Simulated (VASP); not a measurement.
# BeCd4Te (F-43m) in VASP: further runs

Runs on BeCd4Te. Level: PBE. Tasks: single point.

All numbers are computed with VASP 6.6.1; they aren't measurements. Logs are shortened: lines on timing, memory, paths and dates and some standing lists are left out, and cuts for length are marked.

## Step 1: The cell of the first run

The structure is cubic, space group F-43m (No. 216). Conventional cell: a = 8.300 Å, b = 8.300 Å, c = 8.300 Å, α = 90.00°, β = 90.00°, γ = 90.00°. Within 4.5 Å of Be (site symmetry -43m) lie 12 Cd at 3.44 Å and 4 Te at 3.59 Å. Cd (site symmetry 3m) has 6 Cd at 2.90 to 2.97 Å and 3 Be at 3.44 Å and 3 Te at 3.44 Å within 3.8 Å. Within 4.5 Å of Te (site symmetry -43m) lie 12 Cd at 3.44 Å and 4 Be at 3.59 Å.

The cell was generated, and may not be a known phase.

## Step 2: Single point, PBE

Input file INCAR:

```
  PREC = Accurate
  ENCUT = 600
  EDIFF = 1E-6
  ISMEAR = 0
  SIGMA = 0.2
  LREAL = F
  LASPH = T
  NELM = 120
  ALGO = Normal
  ISIF = 2
  LWAVE = F
  LCHARG = F
  GGA = PE
  NBANDS = 37
  GGA_COMPAT = F
```

Input file KPOINTS:

```
Automatic mesh
0
Gamma
  4 4 4
```

Input file POSCAR:

```
BeCd4Te
1.0
    0.0000000000      4.1500974752      4.1500974752
    4.1500974752      0.0000000000      4.1500974752
    4.1500974752      4.1500974752      0.0000000000
Be Cd Te
1 4 1
Direct
    0.0000000000      0.0000000000      0.0000000000
    0.6263312048      0.1210063856      0.6263312048
    0.6263312048      0.6263312048      0.1210063856
    0.6263312048      0.6263312048      0.6263312048
    0.1210063856      0.6263312048      0.6263312048
    0.2500000000      0.2500000000      0.2500000000
```

Potentials or basis: VASP PAW PBE potentials, release 64 (Be, Cd, Te).

Run with:

```sh
cat potpaw_PBE.64/Be/POTCAR potpaw_PBE.64/Cd/POTCAR potpaw_PBE.64/Te/POTCAR > POTCAR
mpirun -np 1 vasp_std > vasp.out
```

OUTCAR:

```text
PREC = Accurate
   ENCUT = 600
   EDIFF = 1E-6
   ISMEAR = 0
   LREAL = F
   LASPH = T
   NELM = 120
   ISIF = 2
   GGA = PE

 ion  position               nearest neighbor table
   1  0.000  0.000  0.000-
   2  0.626  0.121  0.626-   3 2.90   4 2.90   5 2.90   3 2.97   4 2.97   5 2.97   6 3.44   6 3.44
                             6 3.44
   3  0.626  0.626  0.121-   2 2.90   4 2.90   5 2.90   4 2.97   2 2.97   5 2.97   6 3.44   6 3.44
                             6 3.44
   4  0.626  0.626  0.626-   2 2.90   3 2.90   5 2.90   3 2.97   2 2.97   5 2.97   6 3.44   6 3.44
                             6 3.44
   5  0.121  0.626  0.626-   2 2.90   3 2.90   4 2.90   4 2.97   3 2.97   2 2.97   6 3.44   6 3.44
                             6 3.44
   6  0.250  0.250  0.250-   2 3.44   5 3.44   3 3.44   5 3.44   2 3.44   3 3.44   4 3.44   4 3.44
                             4 3.44   2 3.44   3 3.44   5 3.44

  LATTYP: Found a face centered cubic cell.
 ALAT       =     8.3001949504

  Lattice vectors:

 A1 = (   0.0000000000,   4.1500974752,   4.1500974752)
 A2 = (   4.1500974752,   0.0000000000,   4.1500974752)
 A3 = (   4.1500974752,   4.1500974752,   0.0000000000)

Analysis of symmetry for initial positions (statically):
=====================================================================
 Subroutine PRICEL returns:
 Original cell was already a primitive cell.

 Routine SETGRP: Setting up the symmetry group for a
 face centered cubic supercell.

 Subroutine GETGRP returns: Found 24 space group operations
 (whereof 24 operations were pure point group operations)
 out of a pool of 48 trial point group operations.

The static configuration has the point symmetry T_d .

Analysis of symmetry for dynamics (positions and initial velocities):
=====================================================================
 Subroutine PRICEL returns:
 Original cell was already a primitive cell.

 Routine SETGRP: Setting up the symmetry group for a
 face centered cubic supercell.

 Subroutine GETGRP returns: Found 24 space group operations
 (whereof 24 operations were pure point group operations)
 out of a pool of 48 trial point group operations.

The dynamic configuration has the point symmetry T_d .

 Subroutine INISYM returns: Found 24 space group operations
 (whereof 24 operations are pure point group operations),
 and found     1 'primitive' translations

----------------------------------------------------------------------------------------

                                     Primitive cell

  volume of cell :     142.9568

  direct lattice vectors                    reciprocal lattice vectors
     0.000000000  4.150097475  4.150097475    -0.120479098  0.120479098  0.120479098
     4.150097475  0.000000000  4.150097475     0.120479098 -0.120479098  0.120479098
     4.150097475  4.150097475  0.000000000     0.120479098  0.120479098 -0.120479098

  length of vectors
     5.869124135  5.869124135  5.869124135     0.208675919  0.208675919  0.208675919

  position of ions in fractional coordinates (direct lattice)
     0.000000000  0.000000000  0.000000000
     0.626331205  0.121006386  0.626331205
     0.626331205  0.626331205  0.121006386
     0.626331205  0.626331205  0.626331205
     0.121006386  0.626331205  0.626331205
     0.250000000  0.250000000  0.250000000

  ion indices of the primitive-cell ions
   primitive index   ion index
                 1           1
                 2           2
                 3           3
                 4           4
                 5           5
                 6           6

----------------------------------------------------------------------------------------

 KPOINTS: Automatic mesh

Automatic generation of k-mesh.
 Grid dimensions read from file:
 generate k-points for:    4    4    4

 Generating k-lattice:

  Cartesian coordinates                     Fractional coordinates (reciprocal lattice)
    -0.030119774  0.030119774  0.030119774     0.250000000  0.000000000  0.000000000
     0.030119774 -0.030119774  0.030119774     0.000000000  0.250000000  0.000000000
     0.030119774  0.030119774 -0.030119774     0.000000000  0.000000000  0.250000000

  Length of vectors
     0.052168980  0.052168980  0.052168980

  Shift w.r.t. Gamma in fractional coordinates (k-lattice)
     0.000000000  0.000000000  0.000000000

 Subroutine IBZKPT returns following result:
 ===========================================

 Found      8 irreducible k-points:

 Following reciprocal coordinates:
            Coordinates               Weight
  0.000000  0.000000  0.000000      1.000000
  0.250000  0.000000  0.000000      8.000000
  0.500000  0.000000  0.000000      4.000000
  0.250000  0.250000  0.000000      6.000000
  0.500000  0.250000  0.000000     24.000000
 -0.250000  0.250000  0.000000     12.000000
  0.500000  0.500000  0.000000      3.000000
 -0.250000  0.500000  0.250000      6.000000
   k-points           NKPTS =      8   k-points in BZ     NKDIM =      8   number of bands    NBANDS=     37
   number of dos      NEDOS =    301   number of ions     NIONS =      6
   total plane-waves  NPLWV = 110592
   dimension x,y,z NGX =    48 NGY =   48 NGZ =   48
   dimension x,y,z NGXF=    96 NGYF=   96 NGZF=   96
   ions per type =               1   4   1
   NGX,Y,Z   is equivalent  to a cutoff of  13.60, 13.60, 13.60 a.u.
   NGXF,Y,Z  is equivalent  to a cutoff of  27.19, 27.19, 27.19 a.u.
 SYSTEM =  unknown system
   PREC   = accura    normal or accurate (medium, high low for compatibility)
   ISTART =      0    job   : 0-new  1-cont  2-samecut
   ICHARG =      2    charge: 1-file 2-atom 10-const
   ISPIN  =      1    spin polarized calculation?
   LNONCOLLINEAR =      F non collinear calculations
   LSORBIT =      F    spin-orbit coupling
   LASPH  =      T    aspherical Exc in radial PAW
   ENCUT  =  600.0 eV  44.10 Ry    6.64 a.u.  11.72 11.72 11.72*2*pi/ulx,y,z
   NELM   =    120;   NELMIN=  2; NELMDL= -5     # of ELM steps
   EDIFF  = 0.1E-05   stopping-criterion for ELM
   LREAL  =      F    real-space projection
[... 7 lines left out ...]
   TEBEG  =    0.0;   TEEND  =   0.0 temperature during run
   PSTRESS=    0.0 pullay stress
   NELECT =      56.0000    total number of electrons
   NUPDOWN=      -1.0000    fix difference up-down
   EMIN   =  10.00;   EMAX   =-10.00  energy-range for DOS
   EFERMI =   0.00;   METHOD = LEGACY
   ISMEAR =     0;   SIGMA  =   0.20  broadening in eV -4-tet -1-fermi 0-gaus
   EFERMI_NEDOS =   21; number of points for ismear=-14 and -15
   IALGO  =     38    algorithm
   IMIX   =      4    mixing-type and parameters
     AMIX     =   0.40;   BMIX     =  1.00
     AMIX_MAG =   1.60;   BMIX_MAG =  1.00
  volume/ion in A,a.u.               =      23.83       160.79
  Fermi-wavevector in a.u.,A,eV,Ry     =   1.197850  2.263609 19.522256  1.434845
  Thomas-Fermi vector in A             =   2.333754
   LORBIT       =      0    0 simple, 1 ext, 2 COOP (PROOUT), +10 PAW based schemes
   GGA     = PE    functional components
   LHFCALC =     F    Hartree Fock is set to
   AEXX    =    0.0000 exact exchange contribution
   IVDW    =     0    specifies the selected vdW correction
   LEPSILON=     F    determine dielectric tensor
   LRPA    =     F    only Hartree local field effects (RPA)
 non-spin polarized calculation
 Gauss-broadening in eV      SIGMA  =   0.20
  energy-cutoff  :      600.00
  volume of cell :      142.96
 maximum number of plane-waves:      4802
 NGX is ok and might be reduce to    48

 number of electron      56.0000004 magnetization

 Free energy of the ion-electron system (eV)
  ---------------------------------------------------
  ext. energy  EPLUGINS =         0.00000000
  ---------------------------------------------------
  free energy    TOTEN  =        -7.04337831 eV

  energy without entropy =       -6.99608895  energy(sigma->0) =       -7.01973363

 E-fermi :   3.4858     XC(G=0): -10.0741

 val. band max:        3.4523894472   @ k =   0.5000   0.0000   0.0000
 cond. band min:       3.6534634470   @ k =   0.5000   0.5000   0.0000
 fundamental gap:      0.2010739998
 Fermi energy:         3.4858380593

 k-point     1 :       0.0000    0.0000    0.0000
  band No.  band energies     occupation
      1      -8.1929      2.00000
      2      -7.0075      2.00000
      3      -6.4039      2.00000
      4      -6.4039      2.00000
      5      -6.4039      2.00000
      6      -6.2310      2.00000
[... 29 lines left out ...]
     36       8.7899      0.00000
     37       8.7899      0.00000

 k-point     2 :       0.2500    0.0000    0.0000
  band No.  band energies     occupation
      1      -8.1079      2.00000
      2      -6.8485      2.00000
      3      -6.3439      2.00000
      4      -6.3115      2.00000
      5      -6.3115      2.00000
      6      -6.1250      2.00000
[... 29 lines left out ...]
     36       7.2950      0.00000
     37       8.2623      0.00000

 k-point     3 :       0.5000    0.0000    0.0000
  band No.  band energies     occupation
      1      -8.0219      2.00000
      2      -6.6796      2.00000
      3      -6.2636      2.00000
      4      -6.2636      2.00000
      5      -6.1782      2.00000
      6      -5.7935      2.00000
[... 29 lines left out ...]
     36       9.4890      0.00000
     37       9.4890      0.00000

 k-point     4 :       0.2500    0.2500    0.0000
  band No.  band energies     occupation
      1      -8.0842      2.00000
      2      -6.7757      2.00000
      3      -6.3495      2.00000
      4      -6.2362      2.00000
      5      -6.2362      2.00000
      6      -6.2045      2.00000
[... 29 lines left out ...]
     36       7.9307      0.00000
     37       7.9307      0.00000

 k-point     5 :       0.5000    0.2500    0.0000
  band No.  band energies     occupation
      1      -8.0037      2.00000
      2      -6.5358      2.00000
      3      -6.2429      2.00000
      4      -6.2013      2.00000
      5      -6.1140      2.00000
      6      -5.9631      2.00000
[... 29 lines left out ...]
     36       8.3915      0.00000
     37       8.5421      0.00000

 k-point     6 :      -0.2500    0.2500    0.0000
  band No.  band energies     occupation
      1      -8.0275      2.00000
      2      -6.6327      2.00000
      3      -6.2723      2.00000
      4      -6.2440      2.00000
      5      -6.1030      2.00000
      6      -6.0832      2.00000
[... 29 lines left out ...]
     36       8.0146      0.00000
     37       9.3613      0.00000

 k-point     7 :       0.5000    0.5000    0.0000
  band No.  band energies     occupation
      1      -7.9844      2.00000
      2      -6.3760      2.00000
      3      -6.3373      2.00000
      4      -6.0615      2.00000
      5      -5.9833      2.00000
      6      -5.9731      2.00000
[... 29 lines left out ...]
     36       7.8513      0.00000
     37       8.7152      0.00000

 k-point     8 :      -0.2500    0.5000    0.2500
  band No.  band energies     occupation
      1      -7.9806      2.00000
      2      -6.2991      2.00000
      3      -6.2153      2.00000
      4      -6.1859      2.00000
      5      -6.1737      2.00000
      6      -5.8627      2.00000
[... 29 lines left out ...]
     36       7.7975      0.00000
     37       8.8309      0.00000

------------------------ aborting loop because EDIFF is reached ----------------------------------------

  FORCE on cell =-STRESS in cart. coord.  units (eV):
  Direction    XX          YY          ZZ          XY          YZ          ZX
  --------------------------------------------------------------------------------------
  -------------------------------------------------------------------------------------
  Total       -0.0210499     -0.0210499     -0.0210499      0.0000000      0.0000000     -0.0000000
  in kB       -0.2359151     -0.2359151     -0.2359151      0.0000000      0.0000000     -0.0000000
  external PRESSURE =      -0.2359151 kB  Pullay stress =       0.0000000 kB

 VOLUME and BASIS-vectors are now :
 -----------------------------------------------------------------------------
  energy-cutoff  :      600.00
  volume of cell :      142.96
      direct lattice vectors                 reciprocal lattice vectors
     0.000000000  4.150097475  4.150097475    -0.120479098  0.120479098  0.120479098
     4.150097475  0.000000000  4.150097475     0.120479098 -0.120479098  0.120479098
     4.150097475  4.150097475  0.000000000     0.120479098  0.120479098 -0.120479098

 POSITION                                       TOTAL-FORCE (eV/Angst)
 -----------------------------------------------------------------------------------
      0.00000      0.00000      0.00000        -0.000000     -0.000000     -0.000000
      3.10152      5.19867      3.10152         0.052545     -0.052545      0.052545
      3.10152      3.10152      5.19867         0.052545      0.052545     -0.052545
      5.19867      5.19867      5.19867        -0.052545     -0.052545     -0.052545
      5.19867      3.10152      3.10152        -0.052545      0.052545      0.052545
      2.07505      2.07505      2.07505        -0.000000     -0.000000     -0.000000
 -----------------------------------------------------------------------------------
    total drift:                               -0.000000     -0.000000     -0.000000

  FREE ENERGIE OF THE ION-ELECTRON SYSTEM (eV)
  ---------------------------------------------------
  free  energy   TOTEN  =        -7.0433783147 eV

  energy  without entropy=       -6.9960889461  energy(sigma->0) =       -7.01973363
```

Wall time 56 s (1 thread of Intel Xeon 8481C, shared host); peak memory 0.33 GiB.

What came out:

* Free energy: -7.0434 eV
* Pressure: 0.0 GPa
* Largest force: 0.091 eV/Å
* Band gap on the k mesh: zero (bands 28 and 29 overlap by 1.63 eV)

Forces on the atoms (eV/Å):
```
Be   0.000  0.000  0.000
Cd   0.053 -0.053  0.053
Cd   0.053  0.053 -0.053
Cd  -0.053 -0.053 -0.053
Cd  -0.053  0.053  0.053
Te   0.000  0.000  0.000
```

Levels at points of the mesh, in eV from the Fermi level:
```tsv
k point	band 26	band 27	band 28	band 29	band 30	band 31
(0.00, 0.00, 0.00)	-2.02	-0.70	-0.70	-0.70	-0.30	0.92
(0.50, 0.00, 0.00)	-2.40	-1.31	-1.31	-0.03	1.21	1.86
(0.50, 0.50, 0.00)	-3.10	0.17	0.81	0.81	0.86	3.02
```

Caveat: spin-orbit coupling is left out, which moves the levels of the heavy elements.

## Step 3: Single point, PBE

This run uses another cell than the first one, of 23.89 Å³/atom.

Input file INCAR:

```
SYSTEM = BeCd4Te
PREC = Accurate
ENCUT = 600
EDIFF = 1E-6
ISMEAR = 0
SIGMA = 0.2
LREAL = .FALSE.
LASPH = .TRUE.
NELM = 120
ALGO = Normal
ISIF = 2
LWAVE = .FALSE.
LCHARG = .FALSE.
GGA = PE
NBANDS = 37
GGA_COMPAT = .FALSE.
```

Input file KPOINTS:

```
regular mesh
0
G
  4 4 4
  0 0 0
```

Input file POSCAR:

```
BeCd4Te
1.0
    0.0000000000      4.1536251133      4.1536251133
    4.1536251133      0.0000000000      4.1536251133
    4.1536251133      4.1536251133      0.0000000000
Be Cd Te
1 4 1
Direct
    0.2500000000      0.2500000000      0.2500000000
    0.1286200062      0.6237933313      0.6237933313
    0.6237933313      0.1286200062      0.6237933313
    0.6237933313      0.6237933313      0.1286200062
    0.6237933313      0.6237933313      0.6237933313
    0.0000000000      0.0000000000      0.0000000000
```

Potentials or basis: VASP PAW PBE potentials, release 64 (Be, Cd, Te).

Run with:

```sh
cat potpaw_PBE.64/Be/POTCAR potpaw_PBE.64/Cd/POTCAR potpaw_PBE.64/Te/POTCAR > POTCAR
mpirun -np 1 vasp_std > vasp.out
```

Wall time 47 s (1 thread of Intel Xeon 8481C, shared host); peak memory 0.34 GiB.

The run converged. Its results:

| Property | Result |
| --- | --- |
| Free energy | -7.0439 eV |
| Pressure | -0.1 GPa |
| Largest force | 0.062 eV/Å |
| Band gap on the k mesh | zero (bands 28 and 29 overlap by 1.62 eV) |

Forces on the atoms (eV/Å):
```
Be   0.000  0.000  0.000
Cd   0.036 -0.036 -0.036
Cd  -0.036  0.036 -0.036
Cd  -0.036 -0.036  0.036
Cd   0.036  0.036  0.036
Te   0.000  0.000  0.000
```

Levels at points of the mesh, in eV from the Fermi level:
```
           k point  band 24  band 25  band 26  band 27  band 28  band 29  band 30  band 31  band 32  band 33
(0.00, 0.00, 0.00)    -2.93    -2.93    -2.02    -0.70    -0.70    -0.70    -0.30     0.91     0.91     0.91
(0.50, 0.00, 0.00)    -3.20    -3.20    -2.39    -1.31    -1.31    -0.04     1.20     1.86     1.86     2.99
(0.50, 0.50, 0.00)    -4.12    -4.12    -3.09     0.16     0.81     0.81     0.87     3.02     3.02     3.48
```

Caveat: spin-orbit coupling is left out, which moves the levels of the heavy elements.

The gap in the log of VASP goes by the Fermi energy; the results here count the filled bands.